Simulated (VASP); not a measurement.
# PtSeO in VASP: further runs

Aim: see how the results for PtSeO move with the level of theory and the settings. Levels: LDA, PBEsol, r2SCAN, PBE. Tasks: single point.

Everything below comes from runs of VASP 6.6.1. Logs are shortened: lines on timing, memory, paths and dates and some standing lists are left out, and cuts for length are marked.

## Step 1: The cell of the first run

The cell holds a slab with vacuum, 3 atoms: a = 3.827 Å, b = 3.827 Å, c = 29.706 Å, α = 90.00°, β = 90.00°, γ = 120.00°.

## Step 2: Single point, LDA

File INCAR:

```
SYSTEM = PtSeO
PREC     = Accurate       ! precision mode
ENCUT    = 520            ! plane-wave cutoff, eV
EDIFF    = 1E-7           ! SCF threshold, eV
ISMEAR   = -1             ! smearing method
SIGMA    = 0.02           ! smearing width, eV
LREAL    = .FALSE.        ! projectors in reciprocal space
LASPH    = .TRUE.         ! aspherical terms in the spheres
NELM     = 100            ! most SCF steps
ALGO     = Normal         ! electronic algorithm
ISIF     = 2              ! what is computed and relaxed
LWAVE    = .FALSE.        ! write WAVECAR
LCHARG   = .FALSE.        ! write CHGCAR
LDIPOL   = .TRUE.       
IDIPOL   = 3            
DIPOL    = 0.5 0.5 0.303
NBANDS   = 18             ! bands
```

File KPOINTS:

```
regular mesh
0
G
  6 6 1
  0 0 0
```

File POSCAR:

```
PtSeO
1.0
    3.8267849954      0.0000000000      0.0000000000
   -1.9133924977      3.3140930208      0.0000000000
    0.0000000000      0.0000000000     29.7059848384
Pt O Se
1 1 1
Direct
    0.3333333333      0.6666666667      0.3023099086
    0.6666666667      0.3333333333      0.3339991027
    0.6666666667      0.3333333333      0.2725987441
```

Potentials or basis: VASP PAW LDA potentials, release 64 (Pt, O, Se).

Started as:

```bash
> cat potpaw_LDA.64/Pt/POTCAR potpaw_LDA.64/O/POTCAR potpaw_LDA.64/Se/POTCAR > POTCAR
> mpirun -np 1 vasp_std > vasp.out
```

OUTCAR:

```text
SYSTEM = PtSeO
   PREC = Accurate
   ENCUT = 520
   EDIFF = 1E-7
   ISMEAR = -1
   LREAL = .FALSE.
   LASPH = .TRUE.
   NELM = 100
   ISIF = 2

 ion  position               nearest neighbor table
   1  0.333  0.667  0.302-   3 2.38   3 2.38   3 2.38   2 2.40   2 2.40   2 2.40
   2  0.667  0.333  0.334-   3 1.82   1 2.40   1 2.40   1 2.40
   3  0.667  0.333  0.273-   2 1.82   1 2.38   1 2.38   1 2.38

  LATTYP: Found a hexagonal cell.
 ALAT       =     3.8267849954
 C/A-ratio  =     7.7626479863

  Lattice vectors:

 A1 = (   3.8267849954,   0.0000000000,   0.0000000000)
 A2 = (  -1.9133924977,   3.3140930208,   0.0000000000)
 A3 = (   0.0000000000,   0.0000000000,  29.7059848384)

Analysis of symmetry for initial positions (statically):
=====================================================================
 Subroutine PRICEL returns:
 Original cell was already a primitive cell.

 Routine SETGRP: Setting up the symmetry group for a
 hexagonal supercell.

 Subroutine GETGRP returns: Found  6 space group operations
 (whereof  6 operations were pure point group operations)
 out of a pool of 24 trial point group operations.

The static configuration has the point symmetry C_3v.

Analysis of symmetry for dynamics (positions and initial velocities):
=====================================================================
 Subroutine PRICEL returns:
 Original cell was already a primitive cell.

 Routine SETGRP: Setting up the symmetry group for a
 hexagonal supercell.

 Subroutine GETGRP returns: Found  6 space group operations
 (whereof  6 operations were pure point group operations)
 out of a pool of 24 trial point group operations.

The dynamic configuration has the point symmetry C_3v.

 Subroutine INISYM returns: Found  6 space group operations
 (whereof  6 operations are pure point group operations),
 and found     1 'primitive' translations

----------------------------------------------------------------------------------------

                                     Primitive cell

  volume of cell :     376.7408

  direct lattice vectors                    reciprocal lattice vectors
     3.826784995  0.000000000  0.000000000     0.261315961  0.150870841  0.000000000
    -1.913392498  3.314093021  0.000000000     0.000000000  0.301741681  0.000000000
     0.000000000  0.000000000 29.705984838     0.000000000  0.000000000  0.033663250

  length of vectors
[... 68 lines left out ...]
   EDIFFG = 0.1E-05   stopping-criterion for IOM
   NSW    =      0    number of steps for IOM
   IBRION =     -1    ionic relax: 0-MD 1-quasi-New 2-CG
   NFREE  =      0    steps in history (QN), initial steepest desc. (CG)
   ISIF   =      2    stress and relaxation
   ISYM   =      2    0-nonsym 1-usesym 2-fastsym
   POTIM  = 0.5000    time-step for ionic-motion
   TEBEG  =    0.0;   TEEND  =   0.0 temperature during run
   PSTRESS=    0.0 pullay stress
   NELECT =      22.0000    total number of electrons
   NUPDOWN=      -1.0000    fix difference up-down
   EMIN   =  10.00;   EMAX   =-10.00  energy-range for DOS
   EFERMI =   0.00;   METHOD = LEGACY
   ISMEAR =    -1;   SIGMA  =   0.02  broadening in eV -4-tet -1-fermi 0-gaus
   EFERMI_NEDOS =   21; number of points for ismear=-14 and -15
   IALGO  =     38    algorithm
   IMIX   =      4    mixing-type and parameters
     AMIX     =   0.40;   BMIX     =  1.00
     AMIX_MAG =   1.60;   BMIX_MAG =  1.00
  volume/ion in A,a.u.               =     125.58       847.46
  Fermi-wavevector in a.u.,A,eV,Ry     =   0.635138  1.200237  5.488595  0.403400
  Thomas-Fermi vector in A             =   1.699370
   LORBIT       =      0    0 simple, 1 ext, 2 COOP (PROOUT), +10 PAW based schemes
   GGA     = CA    functional components
   LHFCALC =     F    Hartree Fock is set to
   AEXX    =    0.0000 exact exchange contribution
   IVDW    =     0    specifies the selected vdW correction
   LEPSILON=     F    determine dielectric tensor
   LRPA    =     F    only Hartree local field effects (RPA)
 non-spin polarized calculation
  energy-cutoff  :      520.00
  volume of cell :      376.74
 maximum number of plane-waves:     10203
   NGX = 15   NGY = 15   NGZ =111

 number of electron      21.9999998 magnetization

 dipolmoment           0.000000      0.000000      0.174494 electrons x Angstroem

 Free energy of the ion-electron system (eV)
  ---------------------------------------------------
  ext. energy  EPLUGINS =         0.00000000
  ---------------------------------------------------
  free energy    TOTEN  =       -16.23514093 eV

  energy without entropy =      -16.23514093  energy(sigma->0) =      -16.23514093

 E-fermi :  -3.6107     XC(G=0):  -1.8545

 val. band max:       -4.0785334742   @ k =   0.1667   0.0000   0.0000
 cond. band min:      -2.7207961895   @ k =   0.1667   0.0000   0.0000
 fundamental gap:      1.3577372847
 Fermi energy:        -3.6106863605

 k-point     1 :       0.0000    0.0000    0.0000
  band No.  band energies     occupation
      1     -23.6827      2.00000
      2     -17.4632      2.00000
      3     -10.5668      2.00000
      4     -10.5668      2.00000
      5      -9.8607      2.00000
      6      -7.6925      2.00000
[... 124 lines left out ...]
      5      -9.1444      2.00000
      6      -8.6144      2.00000
[... 10 lines left out ...]
     17       4.3912      0.00000
     18       4.7702      0.00000

------------------------ aborting loop because EDIFF is reached ----------------------------------------

 vacuum level on the upper side and lower side of the slab       (xc-potential included)         1.216        -1.230

  FORCE on cell =-STRESS in cart. coord.  units (eV):
  Direction    XX          YY          ZZ          XY          YZ          ZX
  --------------------------------------------------------------------------------------
  -------------------------------------------------------------------------------------
  Total        0.1584897      0.1584897      0.3159061      0.0000000     -0.0000000      0.0000000
  in kB        0.6740141      0.6740141      1.3434634      0.0000000     -0.0000000      0.0000000
  external PRESSURE =       0.8971639 kB  Pullay stress =       0.0000000 kB

 VOLUME and BASIS-vectors are now :
 -----------------------------------------------------------------------------
  energy-cutoff  :      520.00
  volume of cell :      376.74
      direct lattice vectors                 reciprocal lattice vectors
     3.826784995  0.000000000  0.000000000     0.261315961  0.150870841  0.000000000
    -1.913392498  3.314093021  0.000000000     0.000000000  0.301741681  0.000000000
     0.000000000  0.000000000 29.705984838     0.000000000  0.000000000  0.033663250

 POSITION                                       TOTAL-FORCE (eV/Angst)
 -----------------------------------------------------------------------------------
     -0.00000      2.20940      8.98041         0.000000      0.000000      0.064377
      1.91339      1.10470      9.92177        -0.000000      0.000000      0.158860
      1.91339      1.10470      8.09781         0.000000     -0.000000     -0.223236
 -----------------------------------------------------------------------------------
    total drift:                                0.000000     -0.000000     -0.000465

  FREE ENERGIE OF THE ION-ELECTRON SYSTEM (eV)
  ---------------------------------------------------
  free  energy   TOTEN  =       -16.2351409342 eV

  energy  without entropy=      -16.2351409342  energy(sigma->0) =      -16.23514093

 vacuum level on the upper side and lower side of the slab         2.665         0.174
```

stdout:

```text
POSCAR found type information on POSCAR PtO Se
 POSCAR found :  3 types and       3 ions
 scaLAPACK will be used
 LDA part: xc-table for (Slater(with rela. corr.)+CA(PZ))
 , standard interpolation
 POSCAR, INCAR and KPOINTS ok, starting setup
 FFT: planning ... GRIDC
 FFT: planning ... GRID_SOFT
 FFT: planning ... GRID
 WAVECAR not read
 entering main loop
```

It took 40 s on 1 thread of Intel Xeon 6975P-C (Granite Rapids), shared host; peak memory 0.35 GiB.

What came out:

- Free energy: -16.2351 eV
- Largest force: 0.223 eV/Å
- Band gap on the k mesh: 1.36 eV

Forces on the atoms (eV/Å):
```
Pt   0.000  0.000  0.064
O    0.000  0.000  0.159
Se   0.000  0.000 -0.223
```

Levels at points of the mesh, in eV from the valence-band top:
```csv
k point,band 7,band 8,band 9,band 10,band 11,band 12,band 13,band 14,band 15,band 16
"(0.00, 0.00, 0.00)",-3.61,-1.63,-0.38,-0.38,-0.25,1.98,1.98,2.66,4.36,4.85
"(0.50, 0.00, 0.00)",-3.51,-2.53,-2.15,-1.57,-0.70,1.73,2.06,4.52,6.05,7.11
```

Caveat: spin-orbit coupling is left out, which moves the levels of the heavy elements.

## Step 3: Single point, PBEsol

This run uses another cell than the first one.

File INCAR:

```
SYSTEM = PtSeO
ALGO     = Normal         ! electronic algorithm
DIPOL    = 0.5 0.5 0.303
EDIFF    = 1E-6           ! SCF threshold, eV
ENCUT    = 520            ! plane-wave cutoff, eV
GGA      = PS             ! functional
IDIPOL   = 3            
ISIF     = 2              ! what is computed and relaxed
ISMEAR   = -1             ! smearing method
LASPH    = .TRUE.         ! aspherical terms in the spheres
LCHARG   = .FALSE.        ! write CHGCAR
LDIPOL   = .TRUE.       
LREAL    = .FALSE.        ! projectors in reciprocal space
LWAVE    = .FALSE.        ! write WAVECAR
NBANDS   = 18             ! bands
NELM     = 100            ! most SCF steps
PREC     = Accurate       ! precision mode
SIGMA    = 0.02           ! smearing width, eV
```

File KPOINTS:

```
k-points
0
G
  6 6 1
  0 0 0
```

File POSCAR:

```
PtSeO
1.0
    3.8763959427      0.0000000000      0.0000000000
   -1.9381979713      3.3570573615      0.0000000000
    0.0000000000      0.0000000000     29.7059848384
Pt O Se
1 1 1
Direct
    0.3333333333      0.6666666667      0.3018695298
    0.6666666667      0.3333333333      0.3342578169
    0.6666666667      0.3333333333      0.2727804087
```

Potentials or basis: VASP PAW PBE potentials, release 64 (Pt, O, Se).

Started as:

```bash
> cat potpaw_PBE.64/Pt/POTCAR potpaw_PBE.64/O/POTCAR potpaw_PBE.64/Se/POTCAR > POTCAR
> mpirun -np 1 vasp_std > vasp.out
```

It took 60 s on 1 thread of Intel Xeon 6975P-C (Granite Rapids), shared host; peak memory 0.48 GiB.

Results (log left out):

- Free energy: -15.1513 eV
- Largest force: 0.181 eV/Å
- Band gap on the k mesh: 1.36 eV (least direct gap 1.38 eV)

Forces in eV/Å, atoms in the order of the input:
```
Pt   0.000  0.000  0.032
O    0.000  0.000  0.149
Se   0.000  0.000 -0.181
```

Levels at points of the mesh, in eV from the valence-band top:
```csv
k point,band 8,band 9,band 10,band 11,band 12,band 13,band 14,band 15
"(0.00, 0.00, 0.00)",-1.64,-0.43,-0.43,-0.23,1.93,1.93,2.74,4.21
"(0.50, 0.00, 0.00)",-2.46,-2.08,-1.54,-0.68,1.63,2.05,4.48,6.05
```

Caveat: the PAW data sets were made with another functional, which shifts forces and pressure a little; spin-orbit coupling is left out, which moves the levels of the heavy elements.

## Step 4: Single point, r2SCAN

This run uses another cell than the first one.

File POSCAR:

```
PtSeO
1.0
    3.9073366618      0.0000000000      0.0000000000
   -1.9536683309      3.3838528102      0.0000000000
    0.0000000000      0.0000000000     29.7059848384
Pt O Se
1 1 1
Direct
    0.3333333333      0.6666666667      0.3017786080
    0.6666666667      0.3333333333      0.3340202827
    0.6666666667      0.3333333333      0.2731088647
```

File INCAR.step1:

```
PREC     = Accurate       # precision mode
ENCUT    = 520            # plane-wave cutoff, eV
ISMEAR   = -1             # smearing method
SIGMA    = 0.02           # smearing width, eV
LREAL    = F              # projectors in reciprocal space
LASPH    = T              # aspherical terms in the spheres
NELM     = 80             # most SCF steps
LDIPOL   = T            
IDIPOL   = 3            
DIPOL    = 0.5 0.5 0.303
NBANDS   = 18             # bands
GGA      = PE             # functional
ALGO     = Normal         # electronic algorithm
EDIFF    = 1E-4           # SCF threshold, eV
LWAVE    = T              # write WAVECAR
LCHARG   = F              # write CHGCAR
```

File INCAR.step2:

```
PREC     = Accurate       # precision mode
ENCUT    = 520            # plane-wave cutoff, eV
EDIFF    = 1E-7           # SCF threshold, eV
ISMEAR   = -1             # smearing method
SIGMA    = 0.02           # smearing width, eV
LREAL    = F              # projectors in reciprocal space
LASPH    = T              # aspherical terms in the spheres
NELM     = 80             # most SCF steps
ALGO     = Normal         # electronic algorithm
ISIF     = 2              # what is computed and relaxed
LWAVE    = F              # write WAVECAR
LCHARG   = T              # write CHGCAR
LDIPOL   = T            
IDIPOL   = 3            
DIPOL    = 0.5 0.5 0.303
METAGGA  = R2SCAN         # meta-GGA
LMIXTAU  = T            
LELF     = T              # ELF
LVHAR    = T            
LVACPOTAV= T            
NBANDS   = 18             # bands
ISTART   = 1
```

File KPOINTS:

```
Automatic mesh
0
Gamma
  6 6 1
```

Started as:

```bash
> cat potpaw_PBE.64/Pt/POTCAR potpaw_PBE.64/O/POTCAR potpaw_PBE.64/Se/POTCAR > POTCAR
> cp INCAR.step1 INCAR
> mpirun -np 1 vasp_std > vasp.out
> cp INCAR.step2 INCAR
> mpirun -np 1 vasp_std > vasp.out
```

Wall time 3.9 min (1 thread of Intel Xeon 6975P-C (Granite Rapids), shared host); peak memory 0.55 GiB.

It converged, with:

```yaml
Free_energy: -70.9243 eV
Largest_force: 0.156 eV/Å
Band_gap_on_the_k_mesh: 1.37 eV (least direct gap 1.50 eV)
```

Forces on the atoms (eV/Å):
```
Pt   0.000  0.000  0.009
O    0.000  0.000  0.148
Se   0.000  0.000 -0.156
```

Levels at points of the mesh, in eV from the valence-band top:
| k point | band 8 | band 9 | band 10 | band 11 | band 12 | band 13 | band 14 | band 15 |
| --- | --- | --- | --- | --- | --- | --- | --- | --- |
| (0.00, 0.00, 0.00) | -1.85 | -0.63 | -0.63 | -0.12 | 1.93 | 1.93 | 3.14 | 4.35 |
| (0.50, 0.00, 0.00) | -2.59 | -2.27 | -1.70 | -0.76 | 1.60 | 2.28 | 4.80 | 6.41 |

Caveat: the PAW data sets were made with another functional, which shifts forces and pressure a little; spin-orbit coupling is left out, which moves the levels of the heavy elements.

## Step 5: Single point, PBE

This run uses another cell than the first one.

File INCAR:

```
PREC = Accurate ; ENCUT = 520
EDIFF = 1E-7 ; ISMEAR = -1
SIGMA = 0.02 ; LREAL = F
LASPH = T ; NELM = 60
ALGO = Normal ; ISIF = 2
LWAVE = F ; LCHARG = F
LDIPOL = T ; IDIPOL = 3
DIPOL = 0.5 0.5 0.303 ; GGA = PE
NBANDS = 18
```

File KPOINTS:

```
Automatic mesh
0
Gamma
  12 12 1
```

POSCAR is that of step 4.

Potentials or basis: VASP PAW PBE potentials, release 64 (Pt, O, Se).

Started as:

```bash
> cat potpaw_PBE.64/Pt/POTCAR potpaw_PBE.64/O/POTCAR potpaw_PBE.64/Se/POTCAR > POTCAR
> mpirun -np 1 vasp_std > vasp.out
```

OUTCAR:

```text
PREC = Accurate
   ENCUT = 520
   EDIFF = 1E-7
   ISMEAR = -1
   LREAL = F
   LASPH = T
   NELM = 60
   ISIF = 2
   GGA = PE

 ion  position               nearest neighbor table
   1  0.333  0.667  0.302-   3 2.41   3 2.41   3 2.41   2 2.45   2 2.45   2 2.45
   2  0.667  0.333  0.334-   3 1.81   1 2.45   1 2.45   1 2.45
   3  0.667  0.333  0.273-   2 1.81   1 2.41   1 2.41   1 2.41

  LATTYP: Found a hexagonal cell.
 ALAT       =     3.9073366618
 C/A-ratio  =     7.6026171814

[... 589 lines left out ...]
  Direction    XX          YY          ZZ          XY          YZ          ZX
  --------------------------------------------------------------------------------------
  -------------------------------------------------------------------------------------
  Total        1.1823356      1.1823356      1.2604020      0.0000000      0.0000000      0.0000000
  in kB        4.8229761      4.8229761      5.1414240      0.0000000      0.0000000      0.0000000
  external PRESSURE =       4.9291254 kB  Pullay stress =       0.0000000 kB

 VOLUME and BASIS-vectors are now :
 -----------------------------------------------------------------------------
  energy-cutoff  :      520.00
  volume of cell :      392.77
      direct lattice vectors                 reciprocal lattice vectors
     3.907336662  0.000000000  0.000000000     0.255928804  0.147760564  0.000000000
    -1.953668331  3.383852810  0.000000000     0.000000000  0.295521128  0.000000000
     0.000000000  0.000000000 29.705984838     0.000000000  0.000000000  0.033663250

 POSITION                                       TOTAL-FORCE (eV/Angst)
 -----------------------------------------------------------------------------------
     -0.00000      2.25590      8.96463         0.000000     -0.000000      0.044907
      1.95367      1.12795      9.92240        -0.000000      0.000000      0.693075
      1.95367      1.12795      8.11297         0.000000      0.000000     -0.737982
 -----------------------------------------------------------------------------------
    total drift:                               -0.000000     -0.000000     -0.000835

  FREE ENERGIE OF THE ION-ELECTRON SYSTEM (eV)
  ---------------------------------------------------
  free  energy   TOTEN  =       -13.8530019377 eV

  energy  without entropy=      -13.8530019377  energy(sigma->0) =      -13.85300194

 vacuum level on the upper side and lower side of the slab         2.507         0.164
```

stdout:

```text
POSCAR found type information on POSCAR PtO Se
 POSCAR found :  3 types and       3 ions
 scaLAPACK will be used
 LDA part: xc-table for (Slater+PW92), standard interpolation
 POSCAR, INCAR and KPOINTS ok, starting setup
 FFT: planning ... GRIDC
 FFT: planning ... GRID_SOFT
 FFT: planning ... GRID
 WAVECAR not read
 entering main loop
```

It took 2.4 min on 1 thread of Intel Xeon 6975P-C (Granite Rapids), shared host; peak memory 0.58 GiB.

Results:

```yaml
Free_energy: -13.8530 eV
Largest_force: 0.738 eV/Å
Band_gap_on_the_k_mesh: 1.31 eV (least direct gap 1.37 eV)
```

Forces on the atoms (eV/Å):
```
Pt   0.000  0.000  0.045
O    0.000  0.000  0.693
Se   0.000  0.000 -0.738
```

Caveat: spin-orbit coupling is left out, which moves the levels of the heavy elements.

## Step 6: Overview

| level | potentials or basis | cell | k mesh | gap on the mesh (eV) | largest force (eV/Å) |
| --- | --- | --- | --- | --- | --- |
| LDA | VASP PAW LDA potentials, release 64 (Pt, O, Se) | a = 3.827, b = 3.827, c = 29.706 Å, angles 90.0, 90.0, 120.0°, 3 atoms, atomic positions A | 6 × 6 × 1 | 1.36 | 0.22 |
| PBEsol | VASP PAW PBE potentials, release 64 (Pt, O, Se) | a = 3.876, b = 3.876, c = 29.706 Å, angles 90.0, 90.0, 120.0°, 3 atoms, atomic positions B | 6 × 6 × 1 | 1.36 | 0.18 |
| r2SCAN | VASP PAW PBE potentials, release 64 (Pt, O, Se) | a = 3.907, b = 3.907, c = 29.706 Å, angles 90.0, 90.0, 120.0°, 3 atoms, atomic positions C | 6 × 6 × 1 | 1.37 | 0.16 |
| PBE | VASP PAW PBE potentials, release 64 (Pt, O, Se) | a = 3.907, b = 3.907, c = 29.706 Å, angles 90.0, 90.0, 120.0°, 3 atoms, atomic positions C | 12 × 12 × 1 | 1.31 | 0.74 |

Alike in all rows: task single point; no spin polarisation; cutoff (eV) 520; smearing fermi-dirac 0.02 eV.

Caveats: spin-orbit coupling is left out, which moves the levels of the heavy elements; the PAW data sets were made with another functional, which shifts forces and pressure a little (at least some runs).

Total energies depend on the potentials used, so only differences within one code and one set of settings carry meaning.
